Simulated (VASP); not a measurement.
# Ho2O (Pm) in VASP: single point with PBE

Aim: the single point of Ho2O with PBE.

All numbers are computed with VASP 6.6.1; they aren't measurements. Logs are shortened: lines on timing, memory, paths and dates and some standing lists are left out, and cuts for length are marked.

**1. The cell of the first run**

Symmetry: Pm, No. 6, monoclinic system. Conventional cell: a = 3.625 Å, b = 3.476 Å, c = 6.420 Å, α = 90.00°, β = 90.08°, γ = 90.00°. Within 2.8 Å of Ho (site symmetry m) lie 2 O at 2.12 Å. Ho (site symmetry m) has 1 O at 2.06 Å within 2.7 Å. O (site symmetry m) has 3 Ho at 2.06 to 2.12 Å within 2.7 Å.

The cell was generated, and may not be a known phase.

**2. Single point, PBE**

INCAR

```
PREC = Accurate ; ENCUT = 600
EDIFF = 1E-6 ; ISMEAR = 0
SIGMA = 0.2 ; LREAL = False
LASPH = True ; NELM = 200
ALGO = Normal ; ISIF = 2
LWAVE = False ; LCHARG = False
GGA = PE ; NBANDS = 19
GGA_COMPAT = False ; LMAXMIX = 6
```

KPOINTS

```
Automatic mesh
0
Gamma
  6 6 4
```

POSCAR

```
Ho2O
1.0
    3.6252308110      0.0000000000      0.0117361005
    0.0000000000      3.4756961480      0.0000000000
   -0.0122131592      0.0000000000      6.4197957768
Ho O
2 1
Direct
    0.5441566288      0.0000000000      0.9763314071
    1.0430803698      0.0000000000      0.4679890253
    0.0438024714      0.0000000000      0.1464656676
```

Potentials or basis: VASP PAW PBE potentials, release 64 (Ho_3, O), 4f in core.

Started as:

```sh
$ cat potpaw_PBE.64/Ho_3/POTCAR potpaw_PBE.64/O/POTCAR > POTCAR
$ mpirun -np 1 vasp_std > vasp.out
```

OUTCAR:

```text
PREC = Accurate
   ENCUT = 600
   EDIFF = 1E-6
   ISMEAR = 0
   LREAL = False
   LASPH = True
   NELM = 200
   ISIF = 2
   GGA = PE

 ion  position               nearest neighbor table
   1  0.544  0.000  0.976-   3 2.12   3 2.12   2 3.64   2 3.64   2 3.73   2 3.74
   2  0.043  0.000  0.468-   3 2.06   1 3.64   1 3.64   1 3.73   1 3.74
   3  0.044  0.000  0.146-   2 2.06   1 2.12   1 2.12

  LATTYP: Found a simple monoclinic cell.
 ALAT       =     3.6252498078
 B/A-ratio  =     0.9587466609
 C/A-ratio  =     1.7708593157
 COS(beta)  =    -0.0013349077

  Lattice vectors:

 A1 = (   3.6252308110,   0.0000000000,   0.0117361005)
 A2 = (   0.0000000000,  -3.4756961480,   0.0000000000)
 A3 = (   0.0122131592,   0.0000000000,  -6.4197957768)

Analysis of symmetry for initial positions (statically):
=====================================================================
 Subroutine PRICEL returns:
 Original cell was already a primitive cell.

 Routine SETGRP: Setting up the symmetry group for a
 simple monoclinic supercell.

 Subroutine GETGRP returns: Found  2 space group operations
 (whereof  2 operations were pure point group operations)
 out of a pool of  4 trial point group operations.

The static configuration has the point symmetry C_1h.

Analysis of symmetry for dynamics (positions and initial velocities):
=====================================================================
 Subroutine PRICEL returns:
 Original cell was already a primitive cell.

 Routine SETGRP: Setting up the symmetry group for a
 simple monoclinic supercell.

 Subroutine GETGRP returns: Found  2 space group operations
 (whereof  2 operations were pure point group operations)
 out of a pool of  4 trial point group operations.

The dynamic configuration has the point symmetry C_1h.

 Subroutine INISYM returns: Found  2 space group operations
 (whereof  2 operations are pure point group operations),
 and found     1 'primitive' translations

----------------------------------------------------------------------------------------

                                     Primitive cell

  volume of cell :      80.8912

  direct lattice vectors                    reciprocal lattice vectors
     3.625230811  0.000000000  0.011736101     0.275842807  0.000000000  0.000524769
     0.000000000  3.475696148  0.000000000     0.000000000  0.287712147  0.000000000
    -0.012213159  0.000000000  6.419795777    -0.000504271  0.000000000  0.155767236

  length of vectors
     3.625249808  3.475696148  6.419807394     0.275843306  0.287712147  0.155768052

  position of ions in fractional coordinates (direct lattice)
     0.544156629  0.000000000  0.976331407
     0.043080370  0.000000000  0.467989025
     0.043802471  0.000000000  0.146465668

  ion indices of the primitive-cell ions
   primitive index   ion index
                 1           1
                 2           2
                 3           3

----------------------------------------------------------------------------------------

 KPOINTS: Automatic mesh

Automatic generation of k-mesh.
 Grid dimensions read from file:
 generate k-points for:    6    6    4

 Generating k-lattice:

  Cartesian coordinates                     Fractional coordinates (reciprocal lattice)
     0.045973801  0.000000000  0.000087462     0.166666667  0.000000000  0.000000000
     0.000000000  0.047952024  0.000000000     0.000000000  0.166666667  0.000000000
    -0.000126068  0.000000000  0.038941809     0.000000000  0.000000000  0.250000000

  Length of vectors
     0.045973884  0.047952024  0.038942013

  Shift w.r.t. Gamma in fractional coordinates (k-lattice)
     0.000000000  0.000000000  0.000000000

 Subroutine IBZKPT returns following result:
 ===========================================

 Found     56 irreducible k-points:

 Following reciprocal coordinates:
            Coordinates               Weight
  0.000000  0.000000  0.000000      1.000000
  0.166667  0.000000 -0.000000      2.000000
  0.333333  0.000000  0.000000      2.000000
  0.500000  0.000000  0.000000      1.000000
  0.000000  0.166667  0.000000      2.000000
  0.166667  0.166667 -0.000000      4.000000
[... 16 lines left out ...]
  0.000000  0.166667  0.250000      4.000000
  0.166667  0.166667  0.250000      4.000000
 [... further k-points ...]
   k-points           NKPTS =     56   k-points in BZ     NKDIM =     56   number of bands    NBANDS=     19
   number of dos      NEDOS =    301   number of ions     NIONS =      3
   total plane-waves  NPLWV =  45360
   dimension x,y,z NGX =    30 NGY =   28 NGZ =   54
   dimension x,y,z NGXF=    60 NGYF=   56 NGZF=  108
   ions per type =               2   1
   NGX,Y,Z   is equivalent  to a cutoff of  13.76, 13.39, 13.98 a.u.
   NGXF,Y,Z  is equivalent  to a cutoff of  27.51, 26.79, 27.97 a.u.
 SYSTEM =  unknown system
   PREC   = accura    normal or accurate (medium, high low for compatibility)
   ISTART =      0    job   : 0-new  1-cont  2-samecut
   ICHARG =      2    charge: 1-file 2-atom 10-const
   ISPIN  =      1    spin polarized calculation?
   LNONCOLLINEAR =      F non collinear calculations
   LSORBIT =      F    spin-orbit coupling
   LASPH  =      T    aspherical Exc in radial PAW
   ENCUT  =  600.0 eV  44.10 Ry    6.64 a.u.   7.24  6.94 12.82*2*pi/ulx,y,z
   NELM   =    200;   NELMIN=  2; NELMDL= -5     # of ELM steps
   EDIFF  = 0.1E-05   stopping-criterion for ELM
   LREAL  =      F    real-space projection
   EDIFFG = 0.1E-04   stopping-criterion for IOM
   NSW    =      0    number of steps for IOM
   IBRION =     -1    ionic relax: 0-MD 1-quasi-New 2-CG
   NFREE  =      0    steps in history (QN), initial steepest desc. (CG)
   ISIF   =      2    stress and relaxation
   ISYM   =      2    0-nonsym 1-usesym 2-fastsym
   POTIM  = 0.5000    time-step for ionic-motion
   TEBEG  =    0.0;   TEEND  =   0.0 temperature during run
   PSTRESS=    0.0 pullay stress
   NELECT =      24.0000    total number of electrons
   NUPDOWN=      -1.0000    fix difference up-down
   EMIN   =  10.00;   EMAX   =-10.00  energy-range for DOS
   EFERMI =   0.00;   METHOD = LEGACY
   ISMEAR =     0;   SIGMA  =   0.20  broadening in eV -4-tet -1-fermi 0-gaus
   EFERMI_NEDOS =   21; number of points for ismear=-14 and -15
   IALGO  =     38    algorithm
   IMIX   =      4    mixing-type and parameters
     AMIX     =   0.40;   BMIX     =  1.00
     AMIX_MAG =   1.60;   BMIX_MAG =  1.00
  volume/ion in A,a.u.               =      26.96       181.96
  Fermi-wavevector in a.u.,A,eV,Ry     =   1.091888  2.063369 16.221132  1.192220
  Thomas-Fermi vector in A             =   2.228142
   LORBIT       =      0    0 simple, 1 ext, 2 COOP (PROOUT), +10 PAW based schemes
   GGA     = PE    functional components
   LHFCALC =     F    Hartree Fock is set to
   AEXX    =    0.0000 exact exchange contribution
   IVDW    =     0    specifies the selected vdW correction
   LEPSILON=     F    determine dielectric tensor
   LRPA    =     F    only Hartree local field effects (RPA)
 non-spin polarized calculation
 Gauss-broadening in eV      SIGMA  =   0.20
  energy-cutoff  :      600.00
  volume of cell :       80.89
 maximum number of plane-waves:      2740
 NGX is ok and might be reduce to    30
   NGX = 15   NGY = 13   NGZ = 25

 number of electron      24.0000001 magnetization

 Free energy of the ion-electron system (eV)
  ---------------------------------------------------
  ext. energy  EPLUGINS =         0.00000000
  ---------------------------------------------------
  free energy    TOTEN  =       -18.66582758 eV

  energy without entropy =      -18.61489097  energy(sigma->0) =      -18.64035927

 E-fermi :   2.6210     XC(G=0):  -9.2120

 val. band max:        2.6146451269   @ k =   0.5000   0.3333   0.2500
 cond. band min:       2.6234100066   @ k =   0.3333   0.0000   0.2500
 fundamental gap:      0.0087648797
 Fermi energy:         2.6210075478

 k-point     1 :       0.0000    0.0000    0.0000
  band No.  band energies     occupation
      1     -22.5733      2.00000
      2     -21.7947      2.00000
      3     -21.7678      2.00000
      4     -21.7674      2.00000
      5     -21.6864      2.00000
      6     -21.6517      2.00000
[... 11 lines left out ...]
     18       6.6061      0.00000
     19       7.0967      0.00000

 k-point     2 :       0.1667    0.0000   -0.0000
  band No.  band energies     occupation
      1     -22.5833      2.00000
      2     -21.8970      2.00000
      3     -21.7960      2.00000
      4     -21.7741      2.00000
      5     -21.7618      2.00000
      6     -21.6458      2.00000
[... 11 lines left out ...]
     18       6.7425      0.00000
     19       7.2474      0.00000

 k-point     3 :       0.3333    0.0000    0.0000
  band No.  band energies     occupation
      1     -22.6796      2.00000
      2     -22.0204      2.00000
      3     -21.9294      2.00000
      4     -21.8369      2.00000
      5     -21.7499      2.00000
      6     -21.6339      2.00000
[... 11 lines left out ...]
     18       6.5583      0.00000
     19       6.9040      0.00000

 k-point     4 :       0.5000    0.0000    0.0000
  band No.  band energies     occupation
      1     -22.7672      2.00000
      2     -22.0040      2.00000
      3     -22.0010      2.00000
      4     -21.8857      2.00000
      5     -21.7439      2.00000
      6     -21.6279      2.00000
[... 11 lines left out ...]
     18       6.4646      0.00000
     19       7.1945      0.00000

 k-point     5 :       0.0000    0.1667    0.0000
  band No.  band energies     occupation
      1     -22.5605      2.00000
      2     -21.8641      2.00000
      3     -21.7860      2.00000
      4     -21.7593      2.00000
      5     -21.7473      2.00000
      6     -21.6784      2.00000
[... 11 lines left out ...]
     18       6.6479      0.00000
     19       6.8265      0.00000

 k-point     6 :       0.1667    0.1667   -0.0000
  band No.  band energies     occupation
      1     -22.5707      2.00000
      2     -21.8874      2.00000
      3     -21.8573      2.00000
      4     -21.7874      2.00000
      5     -21.7654      2.00000
      6     -21.7408      2.00000
[... 11 lines left out ...]
     18       6.3032      0.00000
     19       6.6405      0.00000

 k-point     7 :       0.3333    0.1667    0.0000
  band No.  band energies     occupation
      1     -22.6670      2.00000
      2     -22.0098      2.00000
      3     -21.9193      2.00000
      4     -21.8433      2.00000
      5     -21.8279      2.00000
      6     -21.7281      2.00000
[... 11 lines left out ...]
     18       6.1081      0.00000
     19       6.7113      0.00000

 k-point     8 :       0.5000    0.1667    0.0000
  band No.  band energies     occupation
      1     -22.7542      2.00000
      2     -21.9929      2.00000
      3     -21.9911      2.00000
      4     -21.8760      2.00000
      5     -21.8366      2.00000
      6     -21.7217      2.00000
[... 256 lines left out ...]
 k-point    20 :       0.5000    0.0000    0.2500
  band No.  band energies     occupation
      1     -22.7992      2.00000
      2     -22.0437      2.00000
      3     -21.9590      2.00000
      4     -21.8444      2.00000
      5     -21.7439      2.00000
      6     -21.6279      2.00000
[... 11 lines left out ...]
     18       6.7444      0.00000
     19       7.5190      0.00000

 k-point    21 :      -0.3333    0.0000    0.2500
  band No.  band energies     occupation
      1     -22.6987      2.00000
      2     -22.0052      2.00000
      3     -21.9404      2.00000
      4     -21.8164      2.00000
      5     -21.7494      2.00000
      6     -21.6344      2.00000
[... 11 lines left out ...]
     18       6.9104      0.00000
     19       7.1385      0.00000

 k-point    22 :      -0.1667    0.0000    0.2500
  band No.  band energies     occupation
      1     -22.5573      2.00000
      2     -21.8929      2.00000
      3     -21.8485      2.00000
      4     -21.7605      2.00000
      5     -21.7592      2.00000
      6     -21.6471      2.00000
[... 11 lines left out ...]
     18       6.7331      0.00000
     19       7.3079      0.00000

 k-point    23 :       0.0000    0.1667    0.2500
  band No.  band energies     occupation
      1     -22.5121      2.00000
      2     -21.8621      2.00000
      3     -21.8218      2.00000
      4     -21.7741      2.00000
      5     -21.7495      2.00000
      6     -21.6906      2.00000
[... 11 lines left out ...]
     18       6.4292      0.00000
     19       6.6515      0.00000

 k-point    24 :       0.1667    0.1667    0.2500
  band No.  band energies     occupation
      1     -22.5460      2.00000
      2     -21.8829      2.00000
      3     -21.8557      2.00000
      4     -21.8384      2.00000
      5     -21.7507      2.00000
      6     -21.7424      2.00000
[... 11 lines left out ...]
     18       6.5322      0.00000
     19       6.6886      0.00000

 [... further k-points ...]

------------------------ aborting loop because EDIFF is reached ----------------------------------------

  FORCE on cell =-STRESS in cart. coord.  units (eV):
  Direction    XX          YY          ZZ          XY          YZ          ZX
  --------------------------------------------------------------------------------------
  -------------------------------------------------------------------------------------
  Total        0.5773936     -0.0458099      0.7383432      0.0000000      0.0000000     -0.0116045
  in kB       11.4361854     -0.9073375     14.6240455      0.0000000      0.0000000     -0.2298444
  external PRESSURE =       8.3842978 kB  Pullay stress =       0.0000000 kB

 VOLUME and BASIS-vectors are now :
 -----------------------------------------------------------------------------
  energy-cutoff  :      600.00
  volume of cell :       80.89
      direct lattice vectors                 reciprocal lattice vectors
     3.625230811  0.000000000  0.011736101     0.275842807  0.000000000  0.000524769
     0.000000000  3.475696148  0.000000000     0.000000000  0.287712147  0.000000000
    -0.012213159  0.000000000  6.419795777    -0.000504271  0.000000000  0.155767236

 POSITION                                       TOTAL-FORCE (eV/Angst)
 -----------------------------------------------------------------------------------
      1.96077      0.00000      6.27423         0.000073      0.000000     -0.202771
      0.15046      0.00000      3.00490         0.001692      0.000000      0.253152
      0.15701      0.00000      0.94079        -0.001765      0.000000     -0.050381
 -----------------------------------------------------------------------------------
    total drift:                               -0.000265      0.000000      0.000012

  FREE ENERGIE OF THE ION-ELECTRON SYSTEM (eV)
  ---------------------------------------------------
  free  energy   TOTEN  =       -18.6658275783 eV

  energy  without entropy=      -18.6148909671  energy(sigma->0) =      -18.64035927
```

It took 1.8 min on 1 thread of Intel Xeon Platinum 8259CL at 2.50GHz (Skylake/Cascade Lake), shared host; peak memory 0.26 GiB.

Results:

```yaml
Free_energy: -18.6658 eV
Pressure: 0.8 GPa
Largest_force: 0.253 eV/Å
Band_gap_on_the_k_mesh: zero (bands 12 and 13 overlap by 1.01 eV)
```

Forces in eV/Å, atoms in the order of the input:
```
Ho   0.000  0.000 -0.203
Ho   0.002  0.000  0.253
O   -0.002  0.000 -0.050
```

Caveat: spin-orbit coupling is left out, which moves the levels of the heavy elements; the 4f electrons are frozen in the core, so they carry no moment and show no levels; the run has no spin polarisation. Spin polarisation is off, so any magnetic state and its effect on volume and gap are missing.
